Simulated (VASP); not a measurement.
# Cu (Fm-3m) in VASP: further runs

Cu is run at these levels: LDA; tasks: single point, relaxation of cell and atoms.

All numbers are computed with VASP 6.6.1; they aren't measurements. Logs are shortened: lines on timing, memory, paths and dates and some standing lists are left out, and cuts for length are marked.

## 1. The cell of the first run

Symmetry: Fm-3m, No. 225, cubic system. Conventional cell: a = 3.412 Å, b = 3.412 Å, c = 3.412 Å, α = 90.00°, β = 90.00°, γ = 90.00°. Cu (site symmetry m-3m) has 12 Cu at 2.41 Å within 3.2 Å.

## 2. Single point, LDA

INCAR reads:

```
SYSTEM = Cu
  PREC = Accurate
  ENCUT = 600
  EDIFF = 1E-6
  ISMEAR = -1
  SIGMA = 0.15
  LREAL = .FALSE.
  LASPH = .TRUE.
  NELM = 120
  ALGO = Normal
  ISIF = 2
  LWAVE = .FALSE.
  LCHARG = .FALSE.
  NBANDS = 12
  GGA_COMPAT = .FALSE.
```

KPOINTS reads:

```
Automatic mesh
0
G
  20 20 20
  0 0 0
```

POSCAR reads:

```
Cu
1.0
    0.0000000000      1.7058604443      1.7058604443
    1.7058604443      0.0000000000      1.7058604443
    1.7058604443      1.7058604443      0.0000000000
Cu
1
Direct
    0.0000000000      0.0000000000      0.0000000000
```

Potentials or basis: VASP PAW LDA potentials, release 64 (Cu).

Command:

```console
> cat potpaw_LDA.64/Cu/POTCAR > POTCAR
> mpirun -np 1 vasp_std > vasp.out
```

OUTCAR:

```text
SYSTEM = Cu
   PREC = Accurate
   ENCUT = 600
   EDIFF = 1E-6
   ISMEAR = -1
   LREAL = .FALSE.
   LASPH = .TRUE.
   NELM = 120
   ISIF = 2

 ion  position               nearest neighbor table
   1  0.000  0.000  0.000-

  LATTYP: Found a face centered cubic cell.
 ALAT       =     3.4117208886

  Lattice vectors:

 A1 = (   0.0000000000,   1.7058604443,   1.7058604443)
 A2 = (   1.7058604443,   0.0000000000,   1.7058604443)
 A3 = (   1.7058604443,   1.7058604443,   0.0000000000)

Analysis of symmetry for initial positions (statically):
=====================================================================
 Subroutine PRICEL returns:
 Original cell was already a primitive cell.

 Routine SETGRP: Setting up the symmetry group for a
 face centered cubic supercell.

 Subroutine GETGRP returns: Found 48 space group operations
 (whereof 48 operations were pure point group operations)
 out of a pool of 48 trial point group operations.

The static configuration has the point symmetry O_h .

Analysis of symmetry for dynamics (positions and initial velocities):
=====================================================================
 Subroutine PRICEL returns:
 Original cell was already a primitive cell.

 Routine SETGRP: Setting up the symmetry group for a
 face centered cubic supercell.

 Subroutine GETGRP returns: Found 48 space group operations
 (whereof 48 operations were pure point group operations)
 out of a pool of 48 trial point group operations.

The dynamic configuration has the point symmetry O_h .

 Subroutine INISYM returns: Found 48 space group operations
 (whereof 48 operations are pure point group operations),
 and found     1 'primitive' translations

----------------------------------------------------------------------------------------

                                     Primitive cell

  volume of cell :       9.9280

  direct lattice vectors                    reciprocal lattice vectors
     0.000000000  1.705860444  1.705860444    -0.293107213  0.293107213  0.293107213
     1.705860444  0.000000000  1.705860444     0.293107213 -0.293107213  0.293107213
     1.705860444  1.705860444  0.000000000     0.293107213  0.293107213 -0.293107213

  length of vectors
     2.412450976  2.412450976  2.412450976     0.507676584  0.507676584  0.507676584

  position of ions in fractional coordinates (direct lattice)
     0.000000000  0.000000000  0.000000000

  ion indices of the primitive-cell ions
   primitive index   ion index
                 1           1

----------------------------------------------------------------------------------------

 KPOINTS: Automatic mesh

Automatic generation of k-mesh.
 Grid dimensions read from file:
 generate k-points for:   20   20   20

 Generating k-lattice:

  Cartesian coordinates                     Fractional coordinates (reciprocal lattice)
    -0.014655361  0.014655361  0.014655361     0.050000000  0.000000000  0.000000000
     0.014655361 -0.014655361  0.014655361     0.000000000  0.050000000  0.000000000
     0.014655361  0.014655361 -0.014655361     0.000000000  0.000000000  0.050000000

  Length of vectors
     0.025383829  0.025383829  0.025383829

  Shift w.r.t. Gamma in fractional coordinates (k-lattice)
     0.000000000  0.000000000  0.000000000

 Subroutine IBZKPT returns following result:
 ===========================================

 Found    256 irreducible k-points:

 Following reciprocal coordinates:
            Coordinates               Weight
  0.000000  0.000000  0.000000      1.000000
  0.050000  0.000000  0.000000      8.000000
  0.100000  0.000000  0.000000      8.000000
  0.150000  0.000000  0.000000      8.000000
  0.200000  0.000000  0.000000      8.000000
  0.250000  0.000000  0.000000      8.000000
[... 16 lines left out ...]
 -0.400000  0.050000  0.000000     24.000000
 -0.350000  0.050000  0.000000     24.000000
 [... further k-points ...]
   k-points           NKPTS =    256   k-points in BZ     NKDIM =    256   number of bands    NBANDS=     12
   number of dos      NEDOS =    301   number of ions     NIONS =      1
   total plane-waves  NPLWV =   8000
   dimension x,y,z NGX =    20 NGY =   20 NGZ =   20
   dimension x,y,z NGXF=    40 NGYF=   40 NGZF=   40
   ions per type =               1
   NGX,Y,Z   is equivalent  to a cutoff of  13.78, 13.78, 13.78 a.u.
   NGXF,Y,Z  is equivalent  to a cutoff of  27.56, 27.56, 27.56 a.u.
 SYSTEM =  Cu
   PREC   = accura    normal or accurate (medium, high low for compatibility)
   ISTART =      0    job   : 0-new  1-cont  2-samecut
   ICHARG =      2    charge: 1-file 2-atom 10-const
   ISPIN  =      1    spin polarized calculation?
   LNONCOLLINEAR =      F non collinear calculations
   LSORBIT =      F    spin-orbit coupling
   LASPH  =      T    aspherical Exc in radial PAW
   ENCUT  =  600.0 eV  44.10 Ry    6.64 a.u.   4.82  4.82  4.82*2*pi/ulx,y,z
   NELM   =    120;   NELMIN=  2; NELMDL= -5     # of ELM steps
   EDIFF  = 0.1E-05   stopping-criterion for ELM
   LREAL  =      F    real-space projection
   EDIFFG = 0.1E-04   stopping-criterion for IOM
   NSW    =      0    number of steps for IOM
   IBRION =     -1    ionic relax: 0-MD 1-quasi-New 2-CG
   NFREE  =      0    steps in history (QN), initial steepest desc. (CG)
   ISIF   =      2    stress and relaxation
   ISYM   =      2    0-nonsym 1-usesym 2-fastsym
   POTIM  = 0.5000    time-step for ionic-motion
   TEBEG  =    0.0;   TEEND  =   0.0 temperature during run
   PSTRESS=    0.0 pullay stress
   NELECT =      11.0000    total number of electrons
   NUPDOWN=      -1.0000    fix difference up-down
   EMIN   =  10.00;   EMAX   =-10.00  energy-range for DOS
   EFERMI =   0.00;   METHOD = LEGACY
   ISMEAR =    -1;   SIGMA  =   0.15  broadening in eV -4-tet -1-fermi 0-gaus
   EFERMI_NEDOS =   21; number of points for ismear=-14 and -15
   IALGO  =     38    algorithm
   IMIX   =      4    mixing-type and parameters
     AMIX     =   0.40;   BMIX     =  1.00
     AMIX_MAG =   1.60;   BMIX_MAG =  1.00
  volume/ion in A,a.u.               =       9.93        67.00
  Fermi-wavevector in a.u.,A,eV,Ry     =   1.694021  3.201236 39.044755  2.869709
  Thomas-Fermi vector in A             =   2.775322
   LORBIT       =      0    0 simple, 1 ext, 2 COOP (PROOUT), +10 PAW based schemes
   GGA     = CA    functional components
   LHFCALC =     F    Hartree Fock is set to
   AEXX    =    0.0000 exact exchange contribution
   IVDW    =     0    specifies the selected vdW correction
   LEPSILON=     F    determine dielectric tensor
   LRPA    =     F    only Hartree local field effects (RPA)
 non-spin polarized calculation
  energy-cutoff  :      600.00
  volume of cell :        9.93
 maximum number of plane-waves:       343
   NGX =  9   NGY =  9   NGZ =  9

 number of electron      11.0000010 magnetization

 Free energy of the ion-electron system (eV)
  ---------------------------------------------------
  ext. energy  EPLUGINS =         0.00000000
  ---------------------------------------------------
  free energy    TOTEN  =        -4.65232087 eV

  energy without entropy =       -4.63273924  energy(sigma->0) =       -4.64253006

 E-fermi :   9.7751     XC(G=0): -14.1500

 val. band max:        9.7693440355   @ k =   0.5000   0.2500   0.1000
 cond. band min:       9.8531078419   @ k =   0.5000   0.3500   0.1500
 fundamental gap:      0.0837638063
 Fermi energy:         9.7751178919

 k-point     1 :       0.0000    0.0000    0.0000
  band No.  band energies     occupation
      1      -1.0226      2.00000
      2       6.0575      2.00000
      3       6.0575      2.00000
      4       6.0575      2.00000
      5       7.1526      2.00000
      6       7.1526      2.00000
      7      33.7513      0.00000
      8      37.6488      0.00000
      9      37.6488      0.00000
     10      37.6488      0.00000
     11      40.4464      0.00000
     12      40.4464      0.00000

 k-point     2 :       0.0500    0.0000    0.0000
  band No.  band energies     occupation
      1      -0.9191      2.00000
      2       6.0312      2.00000
      3       6.0802      2.00000
      4       6.0802      2.00000
      5       7.1430      2.00000
      6       7.1430      2.00000
      7      33.3994      0.00000
      8      36.2096      0.00000
      9      37.3556      0.00000
     10      37.3556      0.00000
     11      40.8640      0.00000
     12      40.8640      0.00000

 k-point     3 :       0.1000    0.0000    0.0000
  band No.  band energies     occupation
      1      -0.6121      2.00000
      2       5.9584      2.00000
      3       6.1412      2.00000
      4       6.1412      2.00000
      5       7.1210      2.00000
      6       7.1210      2.00000
      7      31.7316      0.00000
      8      35.0340      0.00000
      9      36.7704      0.00000
     10      36.7704      0.00000
     11      41.7667      0.00000
     12      41.7667      0.00000

 k-point     4 :       0.1500    0.0000    0.0000
  band No.  band energies     occupation
      1      -0.1128      2.00000
      2       5.8573      2.00000
      3       6.2166      2.00000
      4       6.2166      2.00000
      5       7.1095      2.00000
      6       7.1095      2.00000
      7      29.1279      0.00000
      8      34.6361      0.00000
      9      36.1761      0.00000
     10      36.1761      0.00000
     11      42.1230      0.00000
     12      42.5480      0.00000

 k-point     5 :       0.2000    0.0000    0.0000
  band No.  band energies     occupation
      1       0.5554      2.00000
      2       5.7597      2.00000
      3       6.2671      2.00000
      4       6.2671      2.00000
      5       7.1451      2.00000
      6       7.1451      2.00000
      7      26.3873      0.00000
      8      34.2917      0.00000
      9      35.6593      0.00000
     10      35.6593      0.00000
     11      42.2146      0.00000
     12      42.2627      0.00000

 k-point     6 :       0.2500    0.0000    0.0000
  band No.  band energies     occupation
      1       1.3465      2.00000
      2       5.7174      2.00000
      3       6.2621      2.00000
      4       6.2621      2.00000
      5       7.2531      2.00000
      6       7.2531      2.00000
      7      23.7078      0.00000
      8      33.8559      0.00000
      9      35.2409      0.00000
     10      35.2409      0.00000
     11      41.1428      0.00000
     12      41.1428      0.00000

 k-point     7 :       0.3000    0.0000    0.0000
  band No.  band energies     occupation
      1       2.1685      2.00000
      2       5.8188      2.00000
      3       6.2100      2.00000
      4       6.2100      2.00000
      5       7.4167      2.00000
      6       7.4167      2.00000
      7      21.1571      0.00000
      8      33.3655      0.00000
      9      34.9229      0.00000
     10      34.9229      0.00000
     11      39.9467      0.00000
     12      39.9467      0.00000

 k-point     8 :       0.3500    0.0000    0.0000
  band No.  band energies     occupation
      1       2.8624      2.00000
      2       6.1395      2.00000
      3       6.1395      2.00000
      4       6.1999      2.00000
      5       7.5954      2.00000
      6       7.5954      2.00000
      7      18.7908      0.00000
      8      32.8976      0.00000
      9      34.6998      0.00000
     10      34.6998      0.00000
     11      38.9075      0.00000
     12      38.9075      0.00000
[... 166 lines left out ...]
 k-point    20 :       0.4500    0.0500    0.0000
  band No.  band energies     occupation
      1       3.4940      2.00000
      2       5.9954      2.00000
      3       6.0844      2.00000
      4       7.0404      2.00000
      5       7.8714      1.99999
      6       8.3296      1.99987
      7      15.5884      0.00000
      8      31.8468      0.00000
      9      33.2146      0.00000
     10      34.1923      0.00000
     11      38.3891      0.00000
     12      39.0204      0.00000

 k-point    21 :       0.5000    0.0500    0.0000
  band No.  band energies     occupation
      1       3.5785      2.00000
      2       5.9718      2.00000
      3       6.0547      2.00000
      4       7.3379      2.00000
      5       7.8968      1.99999
      6       8.7972      1.99706
      7      14.5217      0.00000
      8      31.6291      0.00000
      9      33.5795      0.00000
     10      33.7200      0.00000
     11      38.4130      0.00000
     12      38.5406      0.00000

 k-point    22 :      -0.4500    0.0500    0.0000
  band No.  band energies     occupation
      1       3.5634      2.00000
      2       5.9823      2.00000
      3       6.0553      2.00000
      4       7.3042      2.00000
      5       7.8475      1.99999
      6       8.6983      1.99848
      7      14.7564      0.00000
      8      31.4879      0.00000
      9      33.5293      0.00000
     10      34.1486      0.00000
     11      37.9899      0.00000
     12      38.8458      0.00000

 k-point    23 :      -0.4000    0.0500    0.0000
  band No.  band energies     occupation
      1       3.4353      2.00000
      2       6.0247      2.00000
      3       6.0869      2.00000
      4       6.8979      2.00000
      5       7.7290      2.00000
      6       8.2392      1.99993
      7      16.1388      0.00000
      8      31.4299      0.00000
      9      33.6197      0.00000
     10      34.9022      0.00000
     11      37.7662      0.00000
     12      39.2813      0.00000

 k-point    24 :      -0.3500    0.0500    0.0000
  band No.  band energies     occupation
      1       3.1059      2.00000
      2       6.0913      2.00000
      3       6.1447      2.00000
      4       6.2724      2.00000
      5       7.5577      2.00000
      6       7.9129      1.99999
      7      18.1161      0.00000
      8      31.4715      0.00000
      9      33.9527      0.00000
     10      35.7606      0.00000
     11      37.8050      0.00000
     12      39.7931      0.00000

 [... further k-points ...]
[... 5 lines left out ...]
  --------------------------------------------------------------------------------------
  -------------------------------------------------------------------------------------
  Total        1.4222358      1.4222358      1.4222358     -0.0000000     -0.0000000      0.0000000
  in kB      229.5206151    229.5206151    229.5206151     -0.0000000     -0.0000000      0.0000000
  external PRESSURE =     229.5206151 kB  Pullay stress =       0.0000000 kB

 VOLUME and BASIS-vectors are now :
 -----------------------------------------------------------------------------
  energy-cutoff  :      600.00
  volume of cell :        9.93
      direct lattice vectors                 reciprocal lattice vectors
     0.000000000  1.705860444  1.705860444    -0.293107213  0.293107213  0.293107213
     1.705860444  0.000000000  1.705860444     0.293107213 -0.293107213  0.293107213
     1.705860444  1.705860444  0.000000000     0.293107213  0.293107213 -0.293107213

 POSITION                                       TOTAL-FORCE (eV/Angst)
 -----------------------------------------------------------------------------------
      0.00000      0.00000      0.00000         0.000000      0.000000      0.000000
 -----------------------------------------------------------------------------------
    total drift:                                0.000000     -0.000000      0.000000

  FREE ENERGIE OF THE ION-ELECTRON SYSTEM (eV)
  ---------------------------------------------------
  free  energy   TOTEN  =        -4.6523208731 eV

  energy  without entropy=       -4.6327392439  energy(sigma->0) =       -4.64253006
```

Run time: 26 s. Hardware: 1 thread of Intel Xeon 8481C, shared host; peak memory 0.14 GiB.

Results:

- Free energy: -4.6523 eV
- Pressure: 23.0 GPa
- Band gap on the k mesh: zero (an odd number of electrons rules out a gap without spin polarisation)

Caveat: the cell stands under pressure.

## 3. Relaxation of cell and atoms, LDA, target pressure 5 GPa, at which the enthalpy is minimised

This run uses another cell than the first one, of 10.89 Å³/atom.

INCAR reads:

```
  PREC = Accurate
  ENCUT = 600
  EDIFF = 1E-7
  ISMEAR = -1
  SIGMA = 0.15
  LREAL = F
  LASPH = T
  NELM = 120
  ALGO = Normal
  ISIF = 3
  LWAVE = F
  LCHARG = F
  IBRION = 2
  NSW = 80
  EDIFFG = -0.001
  PSTRESS = 50.0
  GGA_COMPAT = F
  NELMIN = 4
```

KPOINTS reads:

```
Automatic mesh
0
Gamma
  20 20 20
```

POSCAR reads:

```
Cu
1.0
    0.0000000000      1.7594038554      1.7594038554
    1.7594038554      0.0000000000      1.7594038554
    1.7594038554      1.7594038554      0.0000000000
Cu
1
Direct
    0.0000000000      0.0000000000      0.0000000000
```

Potentials or basis: VASP PAW LDA potentials, release 64 (Cu).

Command:

```console
> cat potpaw_LDA.64/Cu/POTCAR > POTCAR
> mpirun -np 1 vasp_std > vasp.out
```

It took 49 s on 1 thread of Intel Xeon 8481C, shared host; peak memory 0.15 GiB.

It converged, with:

- Free energy: -4.7145 eV
- Relaxed volume: 10.67 Å³/atom
- Relaxed cell: a = 2.471 Å, b = 2.471 Å, c = 2.471 Å, α = 60.00°, β = 60.00°, γ = 60.00°
- Space group after relaxing (to 0.1 Å): Fm-3m (No. 225)
- Energy change on relaxing (the run minimises the enthalpy): +4.0 meV/atom
- Ionic steps: 3
- Pressure after relaxing: 5.0 GPa
- Band gap on the k mesh: zero (an odd number of electrons rules out a gap without spin polarisation)

The path:
```csv
step,energy change (eV),largest force (eV/Å),pressure (GPa),volume (Å³)
1,0.0000,0.0000,0.91,10.89
2,0.0134,0.0000,9.34,10.46
3,0.0040,0.0000,4.99,10.67
```

Final structure:
```
Cu
1.0
     0.00000    1.74734    1.74734
     1.74734    0.00000    1.74734
     1.74734    1.74734    0.00000
Cu
1
Direct
  0.00000 0.00000 0.00000
```

Levels at points of the mesh, in eV from the Fermi level:
```tsv
k point	band 4	band 5	band 6	band 7	band 8	band 9
(0.00, 0.00, 0.00)	-3.43	-2.45	-2.45	23.46	26.74	26.74
(0.50, 0.00, 0.00)	-1.79	-1.79	-1.31	4.24	21.93	23.51
(0.50, 0.50, 0.00)	-1.62	-1.62	1.39	7.83	13.79	13.79
```

Caveat: the cell is relaxed towards a set pressure, so the run minimises the enthalpy, not the energy.

[end of part 1 of 2]

The gap in the log of VASP goes by the Fermi energy; the results here count the filled bands.